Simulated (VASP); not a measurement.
# Hg (R-3m) in VASP: relaxation of shape and atoms at fixed volume with r2SCAN

Aim: the relaxation of shape and atoms at fixed volume of Hg with r2SCAN.

Everything below comes from runs of VASP 6.6.1. Logs are shortened: lines on timing, memory, paths and dates and some standing lists are left out, and cuts for length are marked.

## (1) The cell of the first run

It takes space group R-3m (No. 166, trigonal). Conventional cell: a = 3.999 Å, b = 3.999 Å, c = 5.865 Å, α = 90.00°, β = 90.00°, γ = 120.00°. Within 4.0 Å of Hg (site symmetry -3m) lie 12 Hg at 3.03 to 4.00 Å.

## (2) Relaxation of shape and atoms at fixed volume, r2SCAN (27.08 Å³/atom)

Input file POSCAR:

```
Hg
1.0
    1.9995550402      1.1544436407      1.9549178668
   -1.9995550402      1.1544436407      1.9549178668
    0.0000000000     -2.3088872815      1.9549178668
Hg
1
Direct
    0.0000000000      0.0000000000      0.0000000000
```

Input file INCAR.step1:

```
SYSTEM = Hg
PREC = Accurate ; ENCUT = 600
ISMEAR = 0 ; SIGMA = 0.05
LREAL = .FALSE. ; LASPH = .TRUE.
NELM = 60 ; GGA = PE
ALGO = Normal ; EDIFF = 1E-4
LWAVE = .TRUE. ; LCHARG = .FALSE.
```

Input file INCAR.step2:

```
SYSTEM = Hg
PREC = Accurate ; ENCUT = 600
EDIFF = 1E-6 ; ISMEAR = 0
SIGMA = 0.05 ; LREAL = .FALSE.
LASPH = .TRUE. ; NELM = 60
ALGO = Normal ; ISIF = 4
LWAVE = .FALSE. ; LCHARG = .FALSE.
METAGGA = R2SCAN ; LMIXTAU = .TRUE.
IBRION = 2 ; NSW = 60
EDIFFG = -0.01 ; ISTART = 1
```

Input file KPOINTS:

```
regular mesh
0
G
  14 14 14
  0 0 0
```

Potentials or basis: VASP PAW PBE potentials, release 64 (Hg).

On the command line:

```console
$ cat potpaw_PBE.64/Hg/POTCAR > POTCAR
$ cp INCAR.step1 INCAR
$ mpirun -np 1 vasp_std > vasp.out
$ cp INCAR.step2 INCAR
$ mpirun -np 1 vasp_std > vasp.out
```

OUTCAR:

```text
SYSTEM = Hg
   PREC = Accurate
   ENCUT = 600
   EDIFF = 1E-6
   ISMEAR = 0
   LREAL = .FALSE.
   LASPH = .TRUE.
   NELM = 60
   ISIF = 4
   METAGGA = R2SCAN
   IBRION = 2
   NSW = 60
   EDIFFG = -0.01
   ISTART = 1

 ion  position               nearest neighbor table
   1  0.000  0.000  0.000-

  LATTYP: Found a trigonal (rhomboedric) cell.
 ALAT       =     3.0253370629
 COS(alpha) =     0.1263264535

  Lattice vectors:

 A1 = (   1.9995550402,   1.1544436407,   1.9549178668)
 A2 = (  -1.9995550402,   1.1544436407,   1.9549178668)
 A3 = (   0.0000000000,  -2.3088872815,   1.9549178668)

Analysis of symmetry for initial positions (statically):
=====================================================================
 Subroutine PRICEL returns:
 Original cell was already a primitive cell.

 Routine SETGRP: Setting up the symmetry group for a
 trigonal (rhombohedral) supercell.

 Subroutine GETGRP returns: Found 12 space group operations
 (whereof 12 operations were pure point group operations)
 out of a pool of 12 trial point group operations.

The static configuration has the point symmetry D_3d.

Analysis of symmetry for dynamics (positions and initial velocities):
=====================================================================
 Subroutine PRICEL returns:
 Original cell was already a primitive cell.

 Routine SETGRP: Setting up the symmetry group for a
 trigonal (rhombohedral) supercell.

 Subroutine GETGRP returns: Found 12 space group operations
 (whereof 12 operations were pure point group operations)
 out of a pool of 12 trial point group operations.

The dynamic configuration has the point symmetry D_3d.

 Subroutine INISYM returns: Found 12 space group operations
 (whereof 12 operations are pure point group operations),
 and found     1 'primitive' translations

----------------------------------------------------------------------------------------

                                     Primitive cell

  volume of cell :      27.0761

  direct lattice vectors                    reciprocal lattice vectors
     1.999555040  1.154443641  1.954917867     0.250055632  0.144369687  0.170510147
    -1.999555040  1.154443641  1.954917867    -0.250055632  0.144369687  0.170510147
     0.000000000 -2.308887282  1.954917867     0.000000000 -0.288739373  0.170510147

  length of vectors
     3.025337063  3.025337063  3.025337063     0.335326909  0.335326909  0.335326909

  position of ions in fractional coordinates (direct lattice)
     0.000000000  0.000000000  0.000000000

  ion indices of the primitive-cell ions
   primitive index   ion index
                 1           1

----------------------------------------------------------------------------------------

 KPOINTS: regular mesh

Automatic generation of k-mesh.
 Grid dimensions read from file:
 generate k-points for:   14   14   14

 Generating k-lattice:

  Cartesian coordinates                     Fractional coordinates (reciprocal lattice)
     0.017861117  0.010312120  0.012179296     0.071428571  0.000000000  0.000000000
    -0.017861117  0.010312120  0.012179296     0.000000000  0.071428571  0.000000000
     0.000000000 -0.020624241  0.012179296     0.000000000  0.000000000  0.071428571

  Length of vectors
     0.023951922  0.023951922  0.023951922

  Shift w.r.t. Gamma in fractional coordinates (k-lattice)
     0.000000000  0.000000000  0.000000000

 Subroutine IBZKPT returns following result:
 ===========================================

 Found    288 irreducible k-points:

 Following reciprocal coordinates:
            Coordinates               Weight
  0.000000  0.000000  0.000000      1.000000
  0.071429 -0.000000 -0.000000      6.000000
  0.142857 -0.000000 -0.000000      6.000000
  0.214286 -0.000000 -0.000000      6.000000
  0.285714 -0.000000 -0.000000      6.000000
  0.357143 -0.000000 -0.000000      6.000000
[... 16 lines left out ...]
  0.214286  0.142857  0.000000     12.000000
  0.285714  0.142857 -0.000000     12.000000
 [... further k-points ...]
   k-points           NKPTS =    288   k-points in BZ     NKDIM =    288   number of bands    NBANDS=     10
   number of dos      NEDOS =    301   number of ions     NIONS =      1
   total plane-waves  NPLWV =  13824
   dimension x,y,z NGX =    24 NGY =   24 NGZ =   24
   dimension x,y,z NGXF=    48 NGYF=   48 NGZF=   48
   ions per type =               1
   NGX,Y,Z   is equivalent  to a cutoff of  13.19, 13.19, 13.19 a.u.
   NGXF,Y,Z  is equivalent  to a cutoff of  26.38, 26.38, 26.38 a.u.
 SYSTEM =  Hg
   PREC   = accura    normal or accurate (medium, high low for compatibility)
   ISTART =      1    job   : 0-new  1-cont  2-samecut
   ICHARG =      0    charge: 1-file 2-atom 10-const
   ISPIN  =      1    spin polarized calculation?
   LNONCOLLINEAR =      F non collinear calculations
   LSORBIT =      F    spin-orbit coupling
   LASPH  =      T    aspherical Exc in radial PAW
   ENCUT  =  600.0 eV  44.10 Ry    6.64 a.u.   6.04  6.04  6.04*2*pi/ulx,y,z
   NELM   =     60;   NELMIN=  2; NELMDL=  0     # of ELM steps
   EDIFF  = 0.1E-05   stopping-criterion for ELM
   LREAL  =      F    real-space projection
   EDIFFG = -.1E-01   stopping-criterion for IOM
   NSW    =     60    number of steps for IOM
   IBRION =      2    ionic relax: 0-MD 1-quasi-New 2-CG
   NFREE  =      1    steps in history (QN), initial steepest desc. (CG)
   ISIF   =      4    stress and relaxation
   ISYM   =      2    0-nonsym 1-usesym 2-fastsym
   POTIM  = 0.5000    time-step for ionic-motion
   TEBEG  =    0.0;   TEEND  =   0.0 temperature during run
   PSTRESS=    0.0 pullay stress
   NELECT =      12.0000    total number of electrons
   NUPDOWN=      -1.0000    fix difference up-down
   EMIN   =  10.00;   EMAX   =-10.00  energy-range for DOS
   EFERMI =   0.00;   METHOD = LEGACY
   ISMEAR =     0;   SIGMA  =   0.05  broadening in eV -4-tet -1-fermi 0-gaus
   EFERMI_NEDOS =   21; number of points for ismear=-14 and -15
   IALGO  =     38    algorithm
   IMIX   =      4    mixing-type and parameters
     AMIX     =   0.40;   BMIX     =  1.00
     AMIX_MAG =   1.60;   BMIX_MAG =  1.00
  volume/ion in A,a.u.               =      27.08       182.72
  Fermi-wavevector in a.u.,A,eV,Ry     =   1.248169  2.358697 21.196858  1.557925
  Thomas-Fermi vector in A             =   2.382268
   LORBIT       =      0    0 simple, 1 ext, 2 COOP (PROOUT), +10 PAW based schemes
   METAGGA = R2SCAN    functional components
   LHFCALC =     F    Hartree Fock is set to
   AEXX    =    0.0000 exact exchange contribution
   IVDW    =     0    specifies the selected vdW correction
   LEPSILON=     F    determine dielectric tensor
   LRPA    =     F    only Hartree local field effects (RPA)
 conjugate gradient relaxation of ions
 non-spin polarized calculation
 Gauss-broadening in eV      SIGMA  =   0.05
  energy-cutoff  :      600.00
  volume of cell :       27.08
 maximum number of plane-waves:       926
   NGX = 13   NGY = 13   NGZ = 13

--------------------------------------- Ionic step        1  -------------------------------------------

 number of electron      11.9999999 magnetization

 Free energy of the ion-electron system (eV)
  ---------------------------------------------------
  ext. energy  EPLUGINS =         0.00000000
  ---------------------------------------------------
  free energy    TOTEN  =       -49.34988287 eV

  energy without entropy =      -49.34975348  energy(sigma->0) =      -49.34981818

------------------------ aborting loop because EDIFF is reached ----------------------------------------

  FORCE on cell =-STRESS in cart. coord.  units (eV):
  Direction    XX          YY          ZZ          XY          YZ          ZX
  --------------------------------------------------------------------------------------
  -------------------------------------------------------------------------------------
  Total        0.0440191      0.0440191      0.1177157      0.0000000     -0.0000000      0.0000000
  in kB        2.6047503      2.6047503      6.9656095      0.0000000     -0.0000000      0.0000000
  external PRESSURE =       4.0583700 kB  Pullay stress =       0.0000000 kB
[... 125 lines left out ...]
  energy  without entropy=      -49.3501738244  energy(sigma->0) =      -49.35023719

--------------------------------------- Ionic step        5  -------------------------------------------

 number of electron      11.9999997 magnetization

 Free energy of the ion-electron system (eV)
  ---------------------------------------------------
  ext. energy  EPLUGINS =         0.00000000
  ---------------------------------------------------
  free energy    TOTEN  =       -49.35045188 eV

  energy without entropy =      -49.35031694  energy(sigma->0) =      -49.35038441

 E-fermi :   1.7923     XC(G=0): -10.6352

 val. band max:        1.6659866345   @ k =   0.4286   0.0714   0.0000
 cond. band min:       1.8327665135   @ k =  -0.4286   0.3571   0.3571
 fundamental gap:      0.1667798790
 Fermi energy:         1.7923148543

 k-point     1 :       0.0000    0.0000    0.0000
  band No.  band energies     occupation
      1      -6.7851      2.00000
      2      -6.4647      2.00000
      3      -6.4647      2.00000
      4      -4.5950      2.00000
      5      -4.5950      2.00000
      6      -4.5440      2.00000
      7      12.4179      0.00000
      8      12.4179      0.00000
      9      12.6325      0.00000
     10      16.1845      0.00000
[... 287 lines left out ...]
 k-point    24 :       0.2857    0.1429   -0.0000
  band No.  band energies     occupation
      1      -6.3519      2.00000
      2      -5.9385      2.00000
      3      -5.2612      2.00000
      4      -4.8600      2.00000
      5      -4.6554      2.00000
      6      -4.3847      2.00000
      7       6.0480      0.00000
      8      12.0496      0.00000
      9      13.8556      0.00000
     10      16.3242      0.00000

 [... further k-points ...]

------------------------ aborting loop because EDIFF is reached ----------------------------------------

  FORCE on cell =-STRESS in cart. coord.  units (eV):
  Direction    XX          YY          ZZ          XY          YZ          ZX
  --------------------------------------------------------------------------------------
  -------------------------------------------------------------------------------------
  Total        0.0451064      0.0451064      0.0401327      0.0000000     -0.0000000      0.0000000
  in kB        2.6690894      2.6690894      2.3747756      0.0000000     -0.0000000      0.0000000
  external PRESSURE =       2.5709848 kB  Pullay stress =       0.0000000 kB
[... 16 lines left out ...]
  FREE ENERGIE OF THE ION-ELECTRON SYSTEM (eV)
  ---------------------------------------------------
  free  energy   TOTEN  =       -49.3504518769 eV

  energy  without entropy=      -49.3503169370  energy(sigma->0) =      -49.35038441

 reached required accuracy - stopping structural energy minimisation
```

Wall time 15 min (1 thread of Oxide Virtual Turin-like, shared host); peak memory 0.2 GiB.

What came out:

| Quantity | Value |
| --- | --- |
| Free energy | -49.3505 eV |
| Energy gained by relaxing | 0.6 meV/atom |
| Ionic steps | 5 |
| Pressure after relaxing | 0.3 GPa |
| Band gap on the k mesh | zero (bands 6 and 7 overlap by 4.41 eV) |

Step by step:
```
step  energy change (eV)  largest force (eV/Å)  pressure (GPa)  volume (Å³)
   1              0.0000                0.0000            0.41        27.08
   2             -0.0002                0.0000            0.38        27.08
   3             -0.0005                0.0000            0.32        27.08
   4             -0.0004                0.0000            0.22        27.08
   5             -0.0006                0.0000            0.26        27.08
```

Final structure:
```xyz
1
Lattice="1.9831 1.1449 1.9875 -1.9831 1.1449 1.9875 0.0000 -2.2899 1.9875" Properties=species:S:1:pos:R:3 pbc="T T T"
Hg    0.0000    0.0000    0.0000
```

Caveat: the PAW data sets were made with another functional, which shifts forces and pressure a little; spin-orbit coupling is left out, which moves the levels of the heavy elements.

The gap in the log of VASP goes by the Fermi energy; the results here count the filled bands.